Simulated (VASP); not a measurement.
# MgSi128 (a cell with a defect) in VASP: single point with PBEsol

Aim: the single point of MgSi128 (a cell with a defect) with PBEsol.

Everything below comes from runs of VASP 6.6.1. Logs are shortened: lines on timing, memory, paths and dates and some standing lists are left out, and cuts for length are marked.

## Step 1: The cell of the first run

The cell holds a defect, 129 atoms: a = 15.366 Å, b = 15.366 Å, c = 15.366 Å, α = 60.00°, β = 60.00°, γ = 60.00°.

## Step 2: Single point, PBEsol

The input, INCAR:

```
SYSTEM = MgSi128
PREC     = Accurate       ! precision mode
ENCUT    = 400            ! plane-wave cutoff, eV
EDIFF    = 1E-6           ! SCF threshold, eV
ISMEAR   = -1             ! smearing method
SIGMA    = 0.05           ! smearing width, eV
LREAL    = Auto         
LASPH    = .TRUE.         ! aspherical terms in the spheres
NELM     = 120            ! most SCF steps
ALGO     = Normal         ! electronic algorithm
ISIF     = 2              ! what is computed and relaxed
LWAVE    = .FALSE.        ! write WAVECAR
LCHARG   = .FALSE.        ! write CHGCAR
GGA      = PS             ! functional
NELECT   = 512.0        
ISYM     = -1           
NBANDS   = 327            ! bands
GGA_COMPAT= .FALSE.
```

The input, KPOINTS:

```
explicit points
1
Reciprocal
  0.25000000   0.25000000   0.25000000 1
```

The input, POSCAR:

```
MgSi128
1.0
    0.0000000000     10.8655790000     10.8655790000
   10.8655790000      0.0000000000     10.8655790000
   10.8655790000     10.8655790000      0.0000000000
Si Mg
128 1
Direct
    0.9998110000      0.0000920000      0.0000320000
    0.4991040000      0.9994380000      0.0022020000
    0.9991450000      0.4993980000      0.0022030000
    0.9999990000      0.0002960000      0.4995620000
    0.2494990000      0.2497270000      0.2504710000
    0.4991660000      0.4994440000      0.0027360000
[... 121 lines left out ...]
    0.5629800000      0.8125470000      0.8130930000
    0.4376130000      0.4379400000      0.6877720000
```

Potentials or basis: VASP PAW PBE potentials, release 64 (Si, Mg).

Started as:

```sh
$ cat potpaw_PBE.64/Si/POTCAR potpaw_PBE.64/Mg/POTCAR > POTCAR
$ mpirun -np 1 vasp_std > vasp.out
```

OUTCAR:

```text
SYSTEM = MgSi128
   PREC = Accurate
   ENCUT = 400
   EDIFF = 1E-6
   ISMEAR = -1
   LREAL = Auto
   LASPH = .TRUE.
   NELM = 120
   ISIF = 2
   GGA = PS
   NELECT = 512.0
   ISYM = -1

 ion  position               nearest neighbor table
   1  1.000  0.000  0.000- 114 2.35  85 2.35  55 2.35  17 2.35
   2  0.499  0.999  0.002-  59 2.34  88 2.35 113 2.35  18 2.35
   3  0.999  0.499  0.002-  61 2.34 119 2.35  81 2.35  19 2.35
   4  1.000  0.000  0.500-  49 2.35 120 2.35  93 2.35  20 2.35
   5  0.249  0.250  0.250- 115 2.35  82 2.35  50 2.35  21 2.35
   6  0.499  0.499  0.003-  63 2.34 116 2.35  83 2.35  22 2.35
   7  0.499  0.000  0.499- 117 2.35  51 2.35  95 2.35  23 2.35
   8  0.750  0.250  0.250- 118 2.35  84 2.35  52 2.35  24 2.35
   9  0.000  0.500  0.499-  86 2.35  53 2.35 126 2.35  25 2.35
  10  0.249  0.750  0.250-  87 2.35 121 2.35  54 2.35  26 2.35
  11  0.249  0.249  0.749-  56 2.35  89 2.35 122 2.35  27 2.35
  12  0.503  0.504  0.489-  57 2.33  90 2.43 123 2.43  28 2.44 129 2.50
  13  0.750  0.750  0.250-  91 2.35 124 2.35  58 2.35  29 2.35
  14  0.752  0.250  0.749-  60 2.35 125 2.35  92 2.35  30 2.35
  15  0.249  0.752  0.749-  62 2.35  94 2.35 127 2.35  31 2.35
  16  0.750  0.750  0.750-  64 2.35 128 2.35  96 2.35  32 2.35
  17  0.062  0.062  0.063-  97 2.35  65 2.35  33 2.35   1 2.35
  18  0.563  0.062  0.063-  98 2.35  67 2.35  35 2.35   2 2.35
  19  0.062  0.563  0.063-  69 2.35 100 2.35  37 2.35   3 2.35
  20  0.062  0.062  0.562-  39 2.35 101 2.35  70 2.35   4 2.35
  21  0.312  0.313  0.312- 102 2.35  71 2.35  40 2.35   5 2.35
  22  0.563  0.563  0.062-  41 2.35  72 2.35 103 2.35   6 2.35
  23  0.563  0.062  0.562-  43 2.35 104 2.35  74 2.35   7 2.35
  24  0.813  0.312  0.312-  75 2.35  44 2.35  99 2.35   8 2.35
  25  0.062  0.563  0.562-  45 2.35  77 2.35 107 2.35   9 2.35
  26  0.312  0.813  0.312- 108 2.35  46 2.35  66 2.35  10 2.35
  27  0.310  0.310  0.815-  34 2.35  11 2.35  78 2.43 109 2.43 129 2.78
  28  0.565  0.565  0.560-  79 2.35 110 2.35  47 2.43  12 2.44 129 2.76
  29  0.813  0.813  0.312-  48 2.35 105 2.35  68 2.35  13 2.35
  30  0.813  0.312  0.813-  36 2.35  80 2.35 106 2.35  14 2.35
  31  0.312  0.813  0.813-  38 2.35 112 2.35  73 2.35  15 2.35
  32  0.812  0.812  0.813-  76 2.35 111 2.35  42 2.35  16 2.35
  33  1.000  0.000  0.250- 121 2.35  17 2.35  84 2.35  49 2.35
  34  0.249  0.249  0.002-  50 2.35 113 2.35  81 2.35  27 2.35
[... 62 lines left out ...]
  97  0.249  1.000  0.000-  89 2.35  17 2.35  54 2.35 113 2.35
  98  0.750  0.000  0.000-  92 2.35  18 2.35  58 2.35 114 2.35
  99  0.000  0.250  0.250-  49 2.35  81 2.35  24 2.35 115 2.35
 100  0.249  0.499  0.002-  50 2.35  94 2.35  19 2.35 116 2.35
 101  0.250  0.001  0.500-  82 2.35  20 2.35  62 2.35 117 2.35
 102  0.500  0.250  0.250-  21 2.35  51 2.35  83 2.35 118 2.35
 103  0.750  0.500  0.000-  52 2.35  96 2.35  22 2.35 119 2.35
 104  0.750  1.000  0.499-  23 2.35  84 2.35  64 2.35 120 2.35
 105  1.000  0.750  0.250-  29 2.35  85 2.35  53 2.35 121 2.35
 106  0.000  0.250  0.750-  86 2.35  55 2.35  30 2.35 122 2.35
 107  0.249  0.499  0.499-  56 2.35  87 2.35  25 2.35 123 2.35
 108  0.499  0.752  0.249-  57 2.34  88 2.35  26 2.35 124 2.35
 109  0.504  0.239  0.754-  59 2.33  90 2.43  27 2.43 125 2.44 129 2.50
 110  0.752  0.499  0.499-  60 2.35  28 2.35  91 2.35 126 2.35
 111  0.999  0.752  0.749-  61 2.34  32 2.35  93 2.35 127 2.35
 112  0.499  0.753  0.749-  63 2.34  31 2.35  95 2.35 128 2.35
 113  0.312  0.062  0.063-   2 2.35  34 2.35  66 2.35  97 2.35
 114  0.813  0.062  0.063-  36 2.35   1 2.35  68 2.35  98 2.35
 115  0.062  0.313  0.312-  37 2.35   5 2.35  70 2.35  99 2.35
 116  0.312  0.563  0.063-  38 2.35   6 2.35  71 2.35 100 2.35
 117  0.312  0.062  0.563-  73 2.35   7 2.35  40 2.35 101 2.35
 118  0.563  0.312  0.312-  41 2.35   8 2.35  74 2.35 102 2.35
 119  0.812  0.563  0.062-  75 2.35   3 2.35  42 2.35 103 2.35
 120  0.813  0.062  0.562-  76 2.35  44 2.35   4 2.35 104 2.35
 121  0.062  0.813  0.312-  10 2.35  77 2.35  33 2.35 105 2.35
 122  0.062  0.312  0.813-  45 2.35  65 2.35  11 2.35 106 2.35
 123  0.310  0.565  0.560-  46 2.35 107 2.35  78 2.43  12 2.43 129 2.77
 124  0.563  0.813  0.312-  13 2.35  79 2.35  35 2.35 108 2.35
 125  0.565  0.311  0.815-  67 2.35  14 2.35  47 2.43 109 2.44 129 2.76
 126  0.813  0.563  0.562-  48 2.35  80 2.35   9 2.35 110 2.35
 127  0.062  0.813  0.813-  69 2.35  15 2.35  39 2.35 111 2.35
 128  0.563  0.813  0.813-  43 2.35  72 2.35  16 2.35 112 2.35
 129  0.438  0.438  0.688-  78 2.50  12 2.50 109 2.50  47 2.50  94 2.76  28 2.76 125 2.76 123 2.77
                            27 2.78  90 2.78

IMPORTANT INFORMATION: All symmetrisations will be switched off!
NOSYMM: (Re-)initialisation of all symmetry stuff for point group C_1.

----------------------------------------------------------------------------------------

                                     Primitive cell

  volume of cell :    2565.5981

  direct lattice vectors                    reciprocal lattice vectors
     0.000000000 10.865579000 10.865579000    -0.046016876  0.046016876  0.046016876
    10.865579000  0.000000000 10.865579000     0.046016876 -0.046016876  0.046016876
    10.865579000 10.865579000  0.000000000     0.046016876  0.046016876 -0.046016876

  length of vectors
    15.366249185 15.366249185 15.366249185     0.079703567  0.079703567  0.079703567

  position of ions in fractional coordinates (direct lattice)
     0.999811000  0.000092000  0.000032000
     0.499104000  0.999438000  0.002202000
     0.999145000  0.499398000  0.002203000
     0.999999000  0.000296000  0.499562000
     0.249499000  0.249727000  0.250471000
     0.499166000  0.499444000  0.002736000
[... 121 lines left out ...]
     0.562980000  0.812547000  0.813093000
     0.437613000  0.437940000  0.687772000

  ion indices of the primitive-cell ions
   primitive index   ion index
                 1           1
                 2           2
                 3           3
                 4           4
                 5           5
                 6           6
[... 121 lines left out ...]
               128         128
               129         129

----------------------------------------------------------------------------------------

 KPOINTS: explicit points
   k-points           NKPTS =      1   k-points in BZ     NKDIM =      1   number of bands    NBANDS=    327
   number of dos      NEDOS =    301   number of ions     NIONS =    129
   total plane-waves  NPLWV = ******
   dimension x,y,z NGX =   100 NGY =  100 NGZ =  100
   dimension x,y,z NGXF=   200 NGYF=  200 NGZF=  200
   ions per type =             128   1
   NGX,Y,Z   is equivalent  to a cutoff of  10.82, 10.82, 10.82 a.u.
   NGXF,Y,Z  is equivalent  to a cutoff of  21.64, 21.64, 21.64 a.u.
 SYSTEM =  MgSi128
   PREC   = accura    normal or accurate (medium, high low for compatibility)
   ISTART =      0    job   : 0-new  1-cont  2-samecut
   ICHARG =      2    charge: 1-file 2-atom 10-const
   ISPIN  =      1    spin polarized calculation?
   LNONCOLLINEAR =      F non collinear calculations
   LSORBIT =      F    spin-orbit coupling
   LASPH  =      T    aspherical Exc in radial PAW
   ENCUT  =  400.0 eV  29.40 Ry    5.42 a.u.  25.06 25.06 25.06*2*pi/ulx,y,z
   NELM   =    120;   NELMIN=  2; NELMDL= -5     # of ELM steps
   EDIFF  = 0.1E-05   stopping-criterion for ELM
   LREAL  =      T    real-space projection
   EDIFFG = 0.1E-04   stopping-criterion for IOM
   NSW    =      0    number of steps for IOM
   IBRION =     -1    ionic relax: 0-MD 1-quasi-New 2-CG
   NFREE  =      0    steps in history (QN), initial steepest desc. (CG)
   ISIF   =      2    stress and relaxation
   ISYM   =     -1    0-nonsym 1-usesym 2-fastsym
   POTIM  = 0.5000    time-step for ionic-motion
   TEBEG  =    0.0;   TEEND  =   0.0 temperature during run
   PSTRESS=    0.0 pullay stress
   NELECT =     512.0000    total number of electrons
   NUPDOWN=      -1.0000    fix difference up-down
   EMIN   =  10.00;   EMAX   =-10.00  energy-range for DOS
   EFERMI =   0.00;   METHOD = LEGACY
   ISMEAR =    -1;   SIGMA  =   0.05  broadening in eV -4-tet -1-fermi 0-gaus
   EFERMI_NEDOS =   21; number of points for ismear=-14 and -15
   IALGO  =     38    algorithm
   IMIX   =      4    mixing-type and parameters
     AMIX     =   0.40;   BMIX     =  1.00
     AMIX_MAG =   1.60;   BMIX_MAG =  1.00
  volume/ion in A,a.u.               =      19.89       134.21
  Fermi-wavevector in a.u.,A,eV,Ry     =   0.956684  1.807871 12.452660  0.915245
  Thomas-Fermi vector in A             =   2.085634
   LORBIT       =      0    0 simple, 1 ext, 2 COOP (PROOUT), +10 PAW based schemes
   GGA     = PS    functional components
   LHFCALC =     F    Hartree Fock is set to
   AEXX    =    0.0000 exact exchange contribution
   IVDW    =     0    specifies the selected vdW correction
   LEPSILON=     F    determine dielectric tensor
   LRPA    =     F    only Hartree local field effects (RPA)
 non-spin polarized calculation
  energy-cutoff  :      400.00
  volume of cell :     2565.60
 maximum number of plane-waves:     46592
 NGX is ok and might be reduce to   100

 number of electron     511.9999989 magnetization

 Free energy of the ion-electron system (eV)
  ---------------------------------------------------
  ext. energy  EPLUGINS =         0.00000000
  ---------------------------------------------------
  free energy    TOTEN  =      -742.11313672 eV

  energy without entropy =     -742.10516426  energy(sigma->0) =     -742.10915049

 E-fermi :   6.0434     XC(G=0):  -9.5512

 val. band max:        5.7514929111   @ k =   0.2500   0.2500   0.2500
 cond. band min:       6.3150091228   @ k =   0.2500   0.2500   0.2500
 fundamental gap:      0.5635162117
 Fermi energy:         6.0434320701

 k-point     1 :       0.2500    0.2500    0.2500
  band No.  band energies     occupation
      1      -6.1413      2.00000
      2      -5.7366      2.00000
      3      -5.5132      2.00000
      4      -5.4399      2.00000
      5      -5.4399      2.00000
      6      -5.2852      2.00000
[... 260 lines left out ...]
    267       6.8971      0.00000
    268       6.8972      0.00000
 [bands above 268 left out]

------------------------ aborting loop because EDIFF is reached ----------------------------------------

  FORCE on cell =-STRESS in cart. coord.  units (eV):
  Direction    XX          YY          ZZ          XY          YZ          ZX
  --------------------------------------------------------------------------------------
  -------------------------------------------------------------------------------------
  Total       -4.7411142     -4.7410873     -4.7460157    -10.1375984    -10.1475731    -10.1479731
  in kB       -2.9607544     -2.9607376     -2.9638153     -6.3307775     -6.3370065     -6.3372563
  external PRESSURE =      -2.9617691 kB  Pullay stress =       0.0000000 kB

 VOLUME and BASIS-vectors are now :
 -----------------------------------------------------------------------------
  energy-cutoff  :      400.00
  volume of cell :     2565.60
      direct lattice vectors                 reciprocal lattice vectors
     0.000000000 10.865579000 10.865579000    -0.046016876  0.046016876  0.046016876
    10.865579000  0.000000000 10.865579000     0.046016876 -0.046016876  0.046016876
    10.865579000 10.865579000  0.000000000     0.046016876  0.046016876 -0.046016876

 POSITION                                       TOTAL-FORCE (eV/Angst)
 -----------------------------------------------------------------------------------
      0.00135     10.86387     10.86453        -0.000907      0.001925      0.001956
     10.88340      5.44698     16.28253         0.001392      0.002494     -0.000688
      5.45019     10.88023     16.28254         0.001478      0.002492     -0.000777
      5.43125     16.29360     10.86878        -0.000627      0.001741     -0.001716
      5.43494      5.43246      5.42438         0.000294      0.000381      0.000082
      5.45648      5.45346     10.85048         0.000585      0.002555      0.000003
[... 121 lines left out ...]
     17.66352     14.95183     14.94590        -0.000887     -0.002286     -0.000552
     12.23151     12.22796      9.51339        -0.004542     -0.000670     -0.003612
 -----------------------------------------------------------------------------------
    total drift:                                0.000345      0.008151      0.003837

  FREE ENERGIE OF THE ION-ELECTRON SYSTEM (eV)
  ---------------------------------------------------
  free  energy   TOTEN  =      -742.1131367162 eV

  energy  without entropy=     -742.1051642609  energy(sigma->0) =     -742.10915049
```

It took 42 min on 1 thread of Intel Xeon Platinum 8259CL at 2.50GHz (Skylake/Cascade Lake), shared host; peak memory 1.9 GiB.

What came out:

```
Free energy   : -742.1131 eV
Largest force : 0.007 eV/Å
```

Forces on the atoms (eV/Å):
```
Si  -0.001  0.002  0.002
Si   0.001  0.002 -0.001
Si   0.001  0.002 -0.001
Si  -0.001  0.002 -0.002
Si   0.000  0.000  0.000
Si   0.001  0.003  0.000
Si   0.000  0.001  0.000
Si   0.001  0.000  0.000
Si   0.001  0.001  0.000
Si   0.000  0.000  0.001
Si   0.000  0.000 -0.001
Si  -0.003 -0.003  0.004
Si   0.000  0.000  0.000
Si  -0.001  0.002  0.001
Si   0.003 -0.001  0.000
Si   0.001  0.002 -0.001
Si   0.000 -0.001  0.000
Si   0.001 -0.002 -0.001
Si  -0.001  0.000 -0.001
Si   0.001  0.000  0.001
Si   0.001  0.000  0.000
Si   0.000 -0.001 -0.001
Si   0.001 -0.002  0.000
Si   0.001  0.001 -0.001
Si   0.000  0.000 -0.001
Si   0.001  0.000  0.000
Si  -0.001 -0.001  0.005
Si   0.002  0.001 -0.006
Si  -0.001 -0.001 -0.002
Si  -0.002 -0.001 -0.001
Si  -0.001 -0.003  0.000
Si  -0.001 -0.002  0.001
Si   0.001  0.001  0.001
Si   0.003  0.001 -0.001
Si  -0.001  0.001  0.000
Si   0.001 -0.001  0.000
Si   0.003 -0.002  0.001
Si   0.001  0.000  0.001
Si   0.001  0.001 -0.001
Si   0.000 -0.001 -0.001
Si  -0.001 -0.002 -0.001
Si   0.000  0.000 -0.001
Si   0.000  0.000 -0.001
Si  -0.001  0.001  0.002
Si   0.000 -0.002 -0.002
Si   0.000 -0.002  0.002
Si   0.006  0.003  0.003
Si   0.001  0.000  0.001
Si   0.000  0.001  0.001
Si   0.000  0.000 -0.002
Si   0.001 -0.002 -0.001
Si  -0.001  0.000  0.000
Si  -0.002  0.001 -0.001
Si  -0.002  0.000 -0.002
Si  -0.001 -0.002  0.002
Si  -0.002 -0.002 -0.002
Si   0.001  0.001  0.000
Si  -0.001  0.000  0.000
Si   0.001  0.000  0.000
Si   0.000 -0.001 -0.001
Si  -0.001  0.003  0.002
Si  -0.001 -0.001  0.000
Si  -0.001 -0.001 -0.001
Si  -0.002  0.000 -0.001
Si   0.001  0.000  0.001
Si   0.000  0.000  0.001
Si   0.000  0.002  0.000
Si  -0.002  0.001  0.002
Si   0.000  0.000  0.000
Si   0.001  0.000  0.000
Si   0.000  0.000  0.002
Si   0.000  0.001  0.002
Si   0.000  0.001  0.001
Si  -0.001  0.000  0.001
Si  -0.001  0.001  0.003
Si  -0.002  0.002  0.002
Si   0.000  0.000  0.000
Si   0.005 -0.004 -0.002
Si   0.001 -0.001  0.003
Si   0.000  0.002  0.004
Si  -0.001  0.001  0.001
Si   0.001  0.001  0.000
Si   0.000 -0.001 -0.001
Si   0.001  0.000 -0.001
Si  -0.002  0.000 -0.002
Si  -0.001  0.000  0.001
Si   0.000  0.000 -0.002
Si   0.000 -0.001 -0.002
Si   0.000 -0.001 -0.001
Si   0.005 -0.001 -0.001
Si  -0.001  0.001 -0.002
Si   0.000 -0.001  0.000
Si   0.000  0.000  0.001
Si  -0.006  0.000  0.002
Si  -0.001 -0.002 -0.001
Si  -0.001  0.000  0.000
Si   0.001  0.001  0.001
Si   0.001  0.000 -0.001
Si   0.002  0.000  0.001
Si   0.002  0.002 -0.002
Si   0.001  0.000 -0.002
Si  -0.001  0.001  0.000
Si   0.002 -0.001  0.000
Si   0.001  0.001 -0.001
Si   0.000  0.003  0.001
Si   0.001  0.001  0.000
Si   0.000 -0.001 -0.002
Si   0.001 -0.001  0.002
Si  -0.001  0.004 -0.004
Si   0.000  0.001  0.001
Si   0.002 -0.001  0.000
Si   0.002  0.001  0.002
Si  -0.001 -0.001  0.001
Si   0.000 -0.002  0.000
Si   0.000  0.001  0.000
Si  -0.001 -0.001 -0.001
Si  -0.001 -0.001  0.002
Si   0.001 -0.001 -0.002
Si  -0.002  0.000  0.000
Si   0.000 -0.001  0.001
Si  -0.001  0.000 -0.002
Si  -0.002 -0.001  0.000
Si  -0.001  0.006  0.001
Si   0.000 -0.001 -0.001
Si   0.000 -0.005  0.002
Si  -0.002 -0.001 -0.001
Si  -0.001 -0.001  0.001
Si  -0.001 -0.002 -0.001
Mg  -0.005 -0.001 -0.004
```

Levels at points of the mesh, in eV from the Fermi level:
| k point | band 252 | band 253 | band 254 | band 255 | band 256 | band 257 | band 258 | band 259 | band 260 | band 261 |
| --- | --- | --- | --- | --- | --- | --- | --- | --- | --- | --- |
| (0.25, 0.25, 0.25) | -0.74 | -0.74 | -0.72 | -0.29 | -0.29 | 0.27 | 0.36 | 0.36 | 0.60 | 0.71 |

Caveat: the cell carries a net charge on a neutralising background, which shifts energy and pressure; the cell is charged against a uniform background, so pressure and absolute levels hang on convention; the PAW data sets were made with another functional, which shifts forces and pressure a little.
